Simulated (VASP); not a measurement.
# Li2O (R-3m) in VASP: notebook

The runs below take Li2O through single point, relaxation of cell and atoms, with PBE.

Everything below comes from runs of VASP 6.6.1. Logs are shortened: lines on timing, memory, paths and dates and some standing lists are left out, and cuts for length are marked.

### 1 The cell of the first run

The structure is trigonal, space group R-3m (No. 166). Conventional cell: a = 3.269 Å, b = 3.269 Å, c = 8.035 Å, α = 90.00°, β = 90.00°, γ = 120.00°. Within 2.7 Å of Li (site symmetry 3m) lie 4 O at 2.00 to 2.01 Å and 6 Li at 2.31 to 2.32 Å. Within 2.7 Å of O (site symmetry -3m) lie 8 Li at 2.00 to 2.01 Å.

### 2 Single point, PBE

Input file INCAR:

```
SYSTEM = Li2O
ALGO = Normal
EDIFF = 1E-6
ENCUT = 750
GGA = PE
GGA_COMPAT = .FALSE.
ISIF = 2
ISMEAR = 0
LASPH = .TRUE.
LCHARG = .FALSE.
LREAL = .FALSE.
LWAVE = .FALSE.
NBANDS = 13
NELM = 120
PREC = Accurate
SIGMA = 0.1
```

Input file KPOINTS:

```
k-points
0
G
  9 9 9
  0 0 0
```

Input file POSCAR:

```
Li2O
1.0
    1.6347494171      0.9438230160      2.6781922530
   -1.6347494171      0.9438230160      2.6781922530
    0.0000000000     -1.8876460321      2.6781922530
Li O
2 1
Direct
    0.2501005993      0.2501005993      0.2501005993
    0.7498994007      0.7498994007      0.7498994007
    0.0000000000      0.0000000000      0.0000000000
```

Potentials or basis: VASP PAW PBE potentials, release 64 (Li_sv, O).

Run with:

```
cat potpaw_PBE.64/Li_sv/POTCAR potpaw_PBE.64/O/POTCAR > POTCAR
mpirun -np 1 vasp_std > vasp.out
```

OUTCAR:

```text
SYSTEM = Li2O
   EDIFF = 1E-6
   ENCUT = 750
   GGA = PE
   ISIF = 2
   ISMEAR = 0
   LASPH = .TRUE.
   LREAL = .FALSE.
   NELM = 120
   PREC = Accurate

 ion  position               nearest neighbor table
   1  0.250  0.250  0.250-   3 2.00   3 2.00   3 2.00   3 2.01   2 2.31   2 2.31   2 2.31   2 2.32
                             2 2.32   2 2.32
   2  0.750  0.750  0.750-   3 2.00   3 2.00   3 2.00   3 2.01   1 2.31   1 2.31   1 2.31   1 2.32
                             1 2.32   1 2.32
   3  0.000  0.000  0.000-   2 2.00   2 2.00   1 2.00   1 2.00   2 2.00   1 2.00   2 2.01   1 2.01

  LATTYP: Found a trigonal (rhomboedric) cell.
 ALAT       =     3.2765715750
 COS(alpha) =     0.5021562499

  Lattice vectors:

 A1 = (   1.6347494171,   0.9438230160,   2.6781922530)
 A2 = (  -1.6347494171,   0.9438230160,   2.6781922530)
 A3 = (   0.0000000000,  -1.8876460321,   2.6781922530)

Analysis of symmetry for initial positions (statically):
=====================================================================
 Subroutine PRICEL returns:
 Original cell was already a primitive cell.

 Routine SETGRP: Setting up the symmetry group for a
 trigonal (rhombohedral) supercell.

 Subroutine GETGRP returns: Found 12 space group operations
 (whereof 12 operations were pure point group operations)
 out of a pool of 12 trial point group operations.

The static configuration has the point symmetry D_3d.

Analysis of symmetry for dynamics (positions and initial velocities):
=====================================================================
 Subroutine PRICEL returns:
 Original cell was already a primitive cell.

 Routine SETGRP: Setting up the symmetry group for a
 trigonal (rhombohedral) supercell.

 Subroutine GETGRP returns: Found 12 space group operations
 (whereof 12 operations were pure point group operations)
 out of a pool of 12 trial point group operations.

The dynamic configuration has the point symmetry D_3d.

 Subroutine INISYM returns: Found 12 space group operations
 (whereof 12 operations are pure point group operations),
 and found     1 'primitive' translations

----------------------------------------------------------------------------------------

                                     Primitive cell

  volume of cell :      24.7933

  direct lattice vectors                    reciprocal lattice vectors
     1.634749417  0.943823016  2.678192253     0.305857274  0.176586779  0.124462063
    -1.634749417  0.943823016  2.678192253    -0.305857274  0.176586779  0.124462063
     0.000000000 -1.887646032  2.678192253     0.000000000 -0.353173559  0.124462063

[... 99 lines left out ...]
   EFERMI =   0.00;   METHOD = LEGACY
   ISMEAR =     0;   SIGMA  =   0.10  broadening in eV -4-tet -1-fermi 0-gaus
   EFERMI_NEDOS =   21; number of points for ismear=-14 and -15
   IALGO  =     38    algorithm
   IMIX   =      4    mixing-type and parameters
     AMIX     =   0.40;   BMIX     =  1.00
     AMIX_MAG =   1.60;   BMIX_MAG =  1.00
  volume/ion in A,a.u.               =       8.26        55.77
  Fermi-wavevector in a.u.,A,eV,Ry     =   1.285357  2.428972 22.478754  1.652142
  Thomas-Fermi vector in A             =   2.417496
   LORBIT       =      0    0 simple, 1 ext, 2 COOP (PROOUT), +10 PAW based schemes
   GGA     = PE    functional components
   LHFCALC =     F    Hartree Fock is set to
   AEXX    =    0.0000 exact exchange contribution
   IVDW    =     0    specifies the selected vdW correction
   LEPSILON=     F    determine dielectric tensor
   LRPA    =     F    only Hartree local field effects (RPA)
 non-spin polarized calculation
 Gauss-broadening in eV      SIGMA  =   0.10
  energy-cutoff  :      750.00
  volume of cell :       24.79
 maximum number of plane-waves:      1179
 NGX is ok and might be reduce to    30
   NGX = 15   NGY = 15   NGZ = 15

 number of electron      11.9999999 magnetization

 Free energy of the ion-electron system (eV)
  ---------------------------------------------------
  ext. energy  EPLUGINS =         0.00000000
  ---------------------------------------------------
  free energy    TOTEN  =       -14.35609075 eV

  energy without entropy =      -14.35609075  energy(sigma->0) =      -14.35609075

 E-fermi :   1.8444     XC(G=0):  -9.7272

 val. band max:        1.3038173953   @ k =   0.0000   0.0000   0.0000
 cond. band min:       6.3690382743   @ k =   0.4444   0.4444   0.0000
 fundamental gap:      5.0652208790
 Fermi energy:         1.8444309940

 k-point     1 :       0.0000    0.0000    0.0000
  band No.  band energies     occupation
      1     -41.6923      2.00000
      2     -41.3690      2.00000
      3     -14.1366      2.00000
      4       1.2988      2.00000
      5       1.3038      2.00000
      6       1.3038      2.00000
      7       6.5247      0.00000
      8      13.1600      0.00000
      9      13.2282      0.00000
     10      13.2282      0.00000
     11      20.2206      0.00000
     12      20.2500      0.00000
     13      20.2500      0.00000
[... 354 lines left out ...]
  band No.  band energies     occupation
      1     -41.5696      2.00000
      2     -41.4577      2.00000
      3     -13.8719      2.00000
      4      -0.2728      2.00000
      5      -0.0396      2.00000
      6      -0.0261      2.00000
      7       6.3690      0.00000
      8      14.6953      0.00000
      9      14.7306      0.00000
     10      15.8081      0.00000
     11      16.8172      0.00000
     12      21.2966      0.00000
     13      24.7179      0.00000

 [... further k-points ...]

------------------------ aborting loop because EDIFF is reached ----------------------------------------

  FORCE on cell =-STRESS in cart. coord.  units (eV):
  Direction    XX          YY          ZZ          XY          YZ          ZX
  --------------------------------------------------------------------------------------
  -------------------------------------------------------------------------------------
  Total       -0.0548221     -0.0548221     -0.1105332     -0.0000000      0.0000000      0.0000000
  in kB       -3.5426760     -3.5426760     -7.1428045     -0.0000000      0.0000000      0.0000000
  external PRESSURE =      -4.7427188 kB  Pullay stress =       0.0000000 kB

 VOLUME and BASIS-vectors are now :
 -----------------------------------------------------------------------------
  energy-cutoff  :      750.00
  volume of cell :       24.79
      direct lattice vectors                 reciprocal lattice vectors
     1.634749417  0.943823016  2.678192253     0.305857274  0.176586779  0.124462063
    -1.634749417  0.943823016  2.678192253    -0.305857274  0.176586779  0.124462063
     0.000000000 -1.887646032  2.678192253     0.000000000 -0.353173559  0.124462063

 POSITION                                       TOTAL-FORCE (eV/Angst)
 -----------------------------------------------------------------------------------
      0.00000     -0.00000      2.00945         0.000000      0.000000     -0.005890
      0.00000     -0.00000      6.02512         0.000000     -0.000000      0.005890
      0.00000      0.00000      0.00000        -0.000000      0.000000      0.000000
 -----------------------------------------------------------------------------------
    total drift:                                0.000000      0.000000     -0.000000

  FREE ENERGIE OF THE ION-ELECTRON SYSTEM (eV)
  ---------------------------------------------------
  free  energy   TOTEN  =       -14.3560907473 eV

  energy  without entropy=      -14.3560907473  energy(sigma->0) =      -14.35609075
```

stdout:

```text
POSCAR found type information on POSCAR LiO
 POSCAR found :  2 types and       3 ions
 scaLAPACK will be used
 LDA part: xc-table for (Slater+PW92), standard interpolation
 POSCAR, INCAR and KPOINTS ok, starting setup
 FFT: planning ... GRIDC
 FFT: planning ... GRID_SOFT
 FFT: planning ... GRID
 WAVECAR not read
 entering main loop
```

It took 82 s on 1 thread of Intel Xeon 8259CL, shared host; peak memory 0.18 GiB.

Results:

```yaml
Free_energy: -14.3561 eV
Pressure: -0.5 GPa
Largest_force: 0.006 eV/Å
Band_gap_on_the_k_mesh: 5.07 eV (least direct gap 5.22 eV)
```

Forces in eV/Å, atoms in the order of the input:
```
Li   0.000  0.000 -0.006
Li   0.000  0.000  0.006
O    0.000  0.000  0.000
```

Levels at points of the mesh, in eV from the valence-band top:
| k point | band 4 | band 5 | band 6 | band 7 | band 8 | band 9 |
| --- | --- | --- | --- | --- | --- | --- |
| (0.00, 0.00, 0.00) | -0.01 | 0.00 | 0.00 | 5.22 | 11.86 | 11.92 |

A k mesh can miss the band edges.

### 3 Single point, PBE

Input file INCAR:

```
  ALGO = Normal
  EDIFF = 1E-6
  ENCUT = 750
  GGA = PE
  GGA_COMPAT = False
  ISIF = 2
  ISMEAR = 0
  LASPH = True
  LCHARG = False
  LREAL = False
  LWAVE = False
  NBANDS = 13
  NELM = 120
  PREC = Accurate
  SIGMA = 0.02
```

Input file KPOINTS:

```
k-points
0
Gamma
  9 9 9
```

Input file POSCAR:

```
Li2O
1.0
    1.6354419477      0.9442228488      2.6715149212
   -1.6354419477      0.9442228488      2.6715149212
    0.0000000000     -1.8884456976      2.6715149212
Li O
2 1
Direct
    0.2500654342      0.2500654342      0.2500654342
    0.7499345658      0.7499345658      0.7499345658
    0.0000000000      0.0000000000      0.0000000000
```

Potentials or basis: VASP PAW PBE potentials, release 64 (Li_sv, O).

Run with:

```
cat potpaw_PBE.64/Li_sv/POTCAR potpaw_PBE.64/O/POTCAR > POTCAR
mpirun -np 1 vasp_std > vasp.out
```

Run time: 79 s. Hardware: 1 thread of Intel Xeon 8259CL, shared host; peak memory 0.18 GiB.

Results (log left out):

```
Free energy            : -14.3561 eV
Pressure               : -0.3 GPa
Largest force          : 0.004 eV/Å
Band gap on the k mesh : 5.07 eV (least direct gap 5.23 eV)
```

Forces on the atoms (eV/Å):
```
Li   0.000  0.000 -0.004
Li   0.000  0.000  0.004
O    0.000  0.000  0.000
```

Levels at points of the mesh, in eV from the valence-band top:
| k point | band 2 | band 3 | band 4 | band 5 | band 6 | band 7 | band 8 | band 9 | band 10 | band 11 |
| --- | --- | --- | --- | --- | --- | --- | --- | --- | --- | --- |
| (0.00, 0.00, 0.00) | -42.67 | -15.44 | 0.00 | 0.00 | 0.00 | 5.23 | 11.91 | 11.91 | 11.91 | 18.95 |

A k mesh can miss the band edges.

### 4 Relaxation of cell and atoms, PBE

Input file INCAR:

```
PREC = Accurate ; ENCUT = 750
EDIFF = 1E-7 ; ISMEAR = 0
SIGMA = 0.02 ; LREAL = F
LASPH = T ; NELM = 120
ALGO = Normal ; ISIF = 3
LWAVE = F ; LCHARG = F
GGA = PE ; IBRION = 2
NSW = 80 ; EDIFFG = -0.01
GGA_COMPAT = F ; NELMIN = 4
```

Input file KPOINTS:

```
Automatic mesh
0
Gamma
  9 9 9
```

Input file POSCAR:

```
Li2O
1.0
    1.6347494171      0.9438230160      2.6781922530
   -1.6347494171      0.9438230160      2.6781922530
    0.0000000000     -1.8876460321      2.6781922530
Li O
2 1
Direct
    0.2501005993      0.2501005993      0.2501005993
    0.7498994007      0.7498994007      0.7498994007
    0.0000000000      0.0000000000      0.0000000000
```

Run with:

```
cat potpaw_PBE.64/Li_sv/POTCAR potpaw_PBE.64/O/POTCAR > POTCAR
mpirun -np 1 vasp_std > vasp.out
```

Run time: 2.2 min. Hardware: 1 thread of Intel Xeon 8259CL, shared host; peak memory 0.18 GiB.

Results (log left out):

* Free energy: -14.3563 eV
* Relaxed volume: 8.21 Å³/atom
* Relaxed cell: a = 3.267 Å, b = 3.267 Å, c = 3.267 Å, α = 59.93°, β = 59.93°, γ = 59.93°
* Space group after relaxing (to 0.1 Å): Fm-3m (No. 225)
* Energy gained by relaxing: 0.1 meV/atom
* Ionic steps: 3
* Pressure after relaxing: 0.1 GPa
* Band gap on the k mesh: 5.08 eV (least direct gap 5.27 eV)

Forces in eV/Å, atoms in the order of the input:
```
Li   0.000  0.000 -0.002
Li   0.000  0.000  0.002
O    0.000  0.000  0.000
```

Stress tensor (GPa, compression positive):
```
 0.15  0.00  0.00
 0.00  0.15  0.00
 0.00  0.00 -0.02
```

Step by step:
```
step  energy change (eV)  largest force (eV/Å)  pressure (GPa)  volume (Å³)
   1              0.0000                0.0059           -0.47        24.79
   2             -0.0002                0.0040           -0.18        24.71
   3             -0.0002                0.0021            0.10        24.62
```

Final structure:
```cif
data_structure
_symmetry_space_group_name_H-M 'P 1'
_symmetry_Int_Tables_number 1
_cell_length_a 3.2672
_cell_length_b 3.2672
_cell_length_c 3.2672
_cell_angle_alpha 59.933
_cell_angle_beta 59.933
_cell_angle_gamma 59.933
_cell_volume 24.62
loop_
_atom_site_label
_atom_site_type_symbol
_atom_site_fract_x
_atom_site_fract_y
_atom_site_fract_z
_atom_site_occupancy
Li1 Li 0.25003 0.25003 0.25003 1
Li2 Li 0.74997 0.74997 0.74997 1
O1 O 0.00000 0.00000 0.00000 1
```

Levels at points of the mesh, in eV from the valence-band top:
```csv
k point,band 4,band 5,band 6,band 7,band 8,band 9
"(0.00, 0.00, 0.00)",0.00,0.00,0.00,5.27,11.92,11.95
```

A k mesh can miss the band edges.

### 5 Overview

| task | cell | smearing | gap on the mesh (eV) | pressure (GPa) |
| --- | --- | --- | --- | --- |
| single point | a = 3.277 Å, angles 59.9°, 3 atoms | gaussian 0.1 eV | 5.07 | -0.5 |
| single point | a = 3.272 Å, angles 60.0°, 3 atoms | gaussian 0.02 eV | 5.07 | -0.3 |
| relaxation of cell and atoms | relaxed from a = 3.277 Å, angles 59.9°, 3 atoms | gaussian 0.02 eV | 5.08 | 0.1 |

Alike in all rows: level PBE; potentials or basis VASP PAW PBE potentials, release 64 (Li_sv, O); no spin polarisation; k mesh 9 × 9 × 9; cutoff (eV) 750.

Total energies depend on the potentials used, so only differences within one code and one set of settings carry meaning.
